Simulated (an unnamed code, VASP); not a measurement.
Au: VASP beside the unnamed code

```xyz
2
Lattice="2.9000 0.0000 0.0000 -1.4500 2.5115 0.0000 0.0000 0.0000 4.7824" Properties=species:S:1:pos:R:3 pbc="T T T"
Au    0.0000    1.6743    3.5868
Au    1.4500    0.8372    1.1956
```

Change from the starting cell: z stretched by -2 %, ions relaxed.

Alike in both runs: functional PBE; k mesh 18 × 18 × 10; occupations fermi-dirac, width 0.05 eV; no spin polarisation.

The unnamed code relaxed the structure, and its values are those at the end. VASP's run is a single point on that final structure, the one shown.

|  | VASP | unnamed code |
| --- | --- | --- |
| version | VASP 6.6.1 | unnamed code |
| potentials or method | VASP PAW PBE potentials, release 64 (Au) | plane-wave PAW, scalar-relativistic |
| plane-wave cutoff (eV) | 520 | 420 |
| valence electrons in the cell | 22 | 38 |

The unnamed code gave:

* pressure (GPa): 5.0

Which values does VASP return?

Pressure (GPa): 4.8.

With one functional, cell and mesh, what is left measures potentials, basis and numerics. VASP's potentials hold 22 valence electrons a cell and the unnamed code's 38, so a difference there can come from the potentials and not from the codes. The unnamed code's warnings: stress scf threshold loose.

Neither program's run includes spin-orbit coupling.

Cost of the runs:

|  | VASP | unnamed code |
| --- | --- | --- |
| wall time | not given | 12 s |
| run on | 1 core | 1 thread |
| processor | Intel Xeon 6975P-C (Granite Rapids) | Arm Neoverse V1 |
| launch command | `mpirun -np 1 vasp_std > vasp.out` | `dft run input.yaml --threads 1 --pin off --max-ram 3072MiB --backend cpu --events-out ev --progress --plain --runs-dir out` |

Each time is that of a single run on a host shared with other jobs, which can slow it. The unnamed code's time covers its whole relaxation. The unnamed code was a development build. These times show the scale of the cost.
